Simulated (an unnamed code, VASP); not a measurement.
# VN2: VASP beside the unnamed code

File INCAR:

```
PREC = Accurate
ENCUT = 520
EDIFF = 1E-7
ISMEAR = 0
SIGMA = 0.15
LREAL = F
LASPH = T
NELM = 80
ALGO = Normal
ISIF = 2
LWAVE = F
LCHARG = F
GGA = PS
NBANDS = 32
```

KPOINTS

```
regular mesh
0
Gamma
  16 16 16
```

POSCAR

```
VN2
1.0
   -2.2368387356      2.2368387356      2.5166634980
    2.2368387356     -2.2368387356      2.5166634980
    2.2368387356      2.2368387356     -2.5166634980
V N
2 4
Direct
    0.2500000000      0.2500000000      0.0000000000
    0.7500000000      0.7500000000      0.0000000000
    0.1142608421      0.6142608421      0.7285216842
    0.6142608421      0.8857391579      0.5000000000
    0.8857391579      0.3857391579      0.2714783159
    0.3857391579      0.1142608421      0.5000000000
```

Input for the unnamed code:

```yaml
crystal:
  lattice:
    - [-2.2368387356, 2.2368387356, 2.516663498]
    - [2.2368387356, -2.2368387356, 2.516663498]
    - [2.2368387356, 2.2368387356, -2.516663498]
  atoms:
    - { symbol: V, position: [0.25, 0.25, 0.0] }
    - { symbol: V, position: [0.75, 0.75, 0.0] }
    - { symbol: "N", position: [0.1142608421, 0.6142608421, 0.7285216842] }
    - { symbol: "N", position: [0.6142608421, 0.8857391579, 0.5] }
    - { symbol: "N", position: [0.8857391579, 0.3857391579, 0.2714783159] }
    - { symbol: "N", position: [0.3857391579, 0.1142608421, 0.5] }
basis:
  ecutwfc: 420
kpoints:
  mp_grid: { grid: [16, 16, 16] }
hamiltonian:
  xc: pbesol
scf:
  occupations: { method: gaussian, width: 0.15 }
output:
  forces: true
  stress: true
  eigenvalues: true
```

Change from the starting cell: strain +0.050 along x and y, +0.025 along z, atoms carried along.

Alike in both runs: task single point; functional PBEsol; k mesh 16 × 16 × 16; occupations gaussian, width 0.15 eV; no spin polarisation.

```csv
,VASP,unnamed code
version,VASP 6.6.1,unnamed code
potentials or method,"VASP PAW PBE potentials, release 64 (V_sv, N)","scalar-relativistic, plane waves, PAW"
plane-wave cutoff (eV),520,420
valence electrons in the cell,46,46
```

```tsv
	VASP	unnamed code	unnamed code less VASP
gap on the k mesh at the Fermi level (eV)	none	none	-
pressure (GPa)	-33.9	-34.5	-0.54
traceless stress, the component that is largest in VASP (GPa)	11.00	11.24	+0.240
rms of the force components (eV/Å)	0.366	0.398	+0.0323
```

VASP's potentials were made for PBE, not for PBEsol. Atom by atom the forces differ by 0.032 eV/Å (rms over components). A gap of «none» marks a metal or a gap that the smearing closes. Both programs put the cell under strong tension, so it lies far from rest at this level. With one functional, cell and mesh, what is left measures potentials, basis and numerics.

Noted on VASP's run: the cell as given lies far from equilibrium.

Run times:

- unnamed code: 12 s of wall time on 2 threads of an Arm Neoverse V2, started by `dft run input.yaml --threads 2 --pin off --max-ram 5120MiB --backend cpu --events-out ev --progress --plain --runs-dir out`.

Each time is that of a single run on a host shared with other jobs, which can slow it. A time includes anything else that the run computed. The unnamed code was a development build. These times show the scale of the cost.
